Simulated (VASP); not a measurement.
A run of VASP 6.6.1:

Contents of INCAR:

```
ALGO = Normal ; DIPOL = 0.5 0.5 0.254
EDIFF = 1E-6 ; ENCUT = 520
GGA = PE ; GGA_COMPAT = F
IDIPOL = 3 ; ISIF = 2
ISMEAR = 0 ; ISPIN = 2
IVDW = 12 ; LASPH = T
LCHARG = T ; LDIPOL = T
LELF = T ; LORBIT = 11
LREAL = F ; LVACPOTAV = T
LVHAR = T ; LWAVE = F
MAGMOM = 0 0 0 0 0 0 0 0 2 ; NBANDS = 32
NELM = 200 ; NELMDL = -8
PREC = Accurate ; SIGMA = 0.05
```

KPOINTS

```
k-points
0
Gamma
  6 6 1
```

POSCAR

```
Al4SiN4
1.0
    6.2421700920      0.0000000000      0.0000000000
   -3.1210850460      5.4058778744      0.0000000000
    0.0000000000      0.0000000000     17.0000000000
Al N Si
4 4 1
Direct
    0.1666666667      0.3333333333      0.2352941176
    0.1666666667      0.8333333333      0.2352941176
    0.6666666667      0.3333333333      0.2352941176
    0.6666666667      0.8333333333      0.2352941176
    0.3333333333      0.1666666667      0.2352941176
    0.3333333333      0.6666666667      0.2352941176
    0.8333333333      0.1666666667      0.2352941176
    0.8333333333      0.6666666667      0.2352941176
    0.1666666667      0.3333333333      0.4041176471
```

Potentials or basis: VASP PAW PBE potentials, release 64 (Al, N, Si).

The run is started by

```bash
$ cat potpaw_PBE.64/Al/POTCAR potpaw_PBE.64/N/POTCAR potpaw_PBE.64/Si/POTCAR > POTCAR
$ mpirun -np 1 vasp_std > vasp.out
```

Hardware: 1 thread of Oxide Virtual Turin-like Processor (shared host).

Task: Estimate the wall time of this run.

Result: It took 13 min on 1 thread of Oxide Virtual Turin-like Processor (shared host), peak memory 0.9 GiB. Counts: scf iterations 34, k points 7.
